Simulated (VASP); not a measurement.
Write the native input for VASP 6.6.1 that does the following.

```
Task                   : single point
Functional             : PBE
Potentials or basis    : VASP PAW PBE potentials, release 64 (Mn_sv, O)
Cutoff                 : 600 eV
k mesh                 : 5 × 5 × 7
Occupations            : fermi-dirac, width 0.02 eV
Spin                   : no spin polarisation
Dipole correction      : no
Second run             : valence_matched
Further INCAR settings : ALGO = Normal; EDIFF = 1e-06; NBANDS = 36
```

The structure of MnO2 lies in POSCAR:

```
MnO2
1.0
    4.3983000000      0.0000000000      0.0000000000
    0.0000000000      4.3983000000      0.0000000000
    0.0000000000      0.0000000000      2.8730000000
Mn O
2 4
Direct
    0.0000000000      0.0000000000      0.0000000000
    0.5000000000      0.5000000000      0.5000000000
    0.3051500000      0.3051500000      0.0000000000
    0.1948500000      0.8051500000      0.5000000000
    0.6948500000      0.6948500000      0.0000000000
    0.8051500000      0.1948500000      0.5000000000
```

The input as run:

INCAR

```
PREC     = Accurate       # precision mode
ENCUT    = 600            # plane-wave cutoff, eV
EDIFF    = 1E-6           # SCF threshold, eV
ISMEAR   = -1             # smearing method
SIGMA    = 0.02           # smearing width, eV
LREAL    = False          # projectors in reciprocal space
LASPH    = True           # aspherical terms in the spheres
NELM     = 120            # most SCF steps
ALGO     = Normal         # electronic algorithm
ISIF     = 2              # what is computed and relaxed
LWAVE    = False          # write WAVECAR
LCHARG   = False          # write CHGCAR
GGA      = PE             # functional
NBANDS   = 36             # bands
GGA_COMPAT= False
```

KPOINTS

```
Automatic mesh
0
Gamma
  5 5 7
```

Potentials or basis: VASP PAW PBE potentials, release 64 (Mn_sv, O).

The run is started by

```sh
$ cat potpaw_PBE.64/Mn_sv/POTCAR potpaw_PBE.64/O/POTCAR > POTCAR
$ mpirun -np 1 vasp_std > vasp.out
```

It gave:

```json
{
 "Pressure": "-8.1 GPa",
 "Largest force": "0.321 eV/Å",
 "Band gap on the k mesh": "zero (band 27 reaches 6.93 eV, above the bottom of band 28 at 6.18 eV)"
}
```

Caveat: the run has no spin polarisation; semilocal functionals often make such compounds metallic where correlation or magnetic order opens a gap, which also shifts bond lengths.

Run time: 27 s on 1 thread of Intel(R) Xeon(R) 6975P-C (Granite Rapids) (shared host), peak memory 0.19 GiB.
